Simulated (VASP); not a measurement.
GaP, 2 atoms in the cell. It takes space group F-43m (No. 216, cubic). The conventional cell has a = 5.507 Å, b = 5.507 Å, c = 5.507 Å, α = 90.00°, β = 90.00°, γ = 90.00°. Within 3.1 Å of Ga (site symmetry -43m) lie 4 P at 2.38 Å. Within 3.1 Å of P (site symmetry -43m) lie 4 Ga at 2.38 Å. 

* Program: VASP 6.6.1
* Task: single point
* Functional: PBE
* Potentials or basis: VASP PAW PBE potentials, release 64 (Ga_d, P)
* Cutoff: 500 eV
* k mesh: 10 × 10 × 10
* Occupations: gaussian, width 0.02 eV
* Spin: no spin polarisation
* Dipole correction: no
* Further INCAR settings: ALGO = Normal; EDIFF = 1e-06; NBANDS = 16

Potentials or basis: VASP PAW PBE potentials, release 64 (Ga_d, P).

Command:

```bash
$ cat potpaw_PBE.64/Ga_d/POTCAR potpaw_PBE.64/P/POTCAR > POTCAR
$ mpirun -np 1 vasp_std > vasp.out
```

Hardware: 1 thread of Intel Xeon 8481C, with other jobs on the host.

**Question.** Estimate the wall time of this run.

**Answer.** Wall time 15 s on 1 thread of Intel Xeon 8481C, on a shared host, peak memory 0.17 GiB. Counts: scf iterations 12, k points 47.
